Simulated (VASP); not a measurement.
Runs of VASP 6.6.1 on CaBr. The structure is hexagonal, space group P-6m2 (No. 187). Conventional cell: a = 3.917 Å, b = 3.917 Å, c = 4.341 Å, α = 90.00°, β = 90.00°, γ = 120.00°. Ca (site symmetry -6m2) has 6 Br at 3.13 Å and 6 Ca at 3.92 Å within 4.1 Å. Br (site symmetry -6m2) has 6 Ca at 3.13 Å and 6 Br at 3.92 Å within 4.1 Å. 

```csv
level,potentials or basis,smearing,gap on the mesh (eV),pressure (GPa)
PBEsol,"VASP PAW PBE potentials, release 64 (Ca_sv, Br)",gaussian 0.1 eV,none,(a)
PBE,"VASP PAW PBE potentials, release 64 (Ca_sv, Br)",gaussian 0.1 eV,none,0.5
PBE,"VASP PAW PBE potentials, release 64 (Ca_sv, Br)",fermi-dirac 0.013 eV,none,0.4
LDA,"VASP PAW LDA potentials, release 64 (Ca_sv, Br)",gaussian 0.1 eV,none,-3.0
```

Alike in all rows: task single point; no spin polarisation; cell as given; k mesh 6 × 6 × 4; cutoff (eV) 500.

Q: Estimate the missing entries.

A: (a) -1.4.

Caveats: all runs use coarse meshes; an odd number of electrons without spin polarisation forces a metal; a magnetic or distorted state may lie lower; the PAW data sets were made with another functional, which shifts forces and pressure a little (at least some runs).

A k mesh can miss the band edges, and the runs leave out spin-orbit coupling on Br.

A gap of «none» marks levels without a gap at the run's occupations.

Wall time of the runs with 2 atoms in the input: PBE single point (2 runs), 13 to 16 s each; LDA single point, 26 s; PBEsol single point, 34 s. They ran on one MPI rank of AMD EPYC (Zen 3) or Intel Xeon 8481C. Launch command: `mpirun -np 1 vasp_std > vasp.out`. The times give a sense of scale, and aren't a controlled comparison. The hosts were shared, so the times are rough.
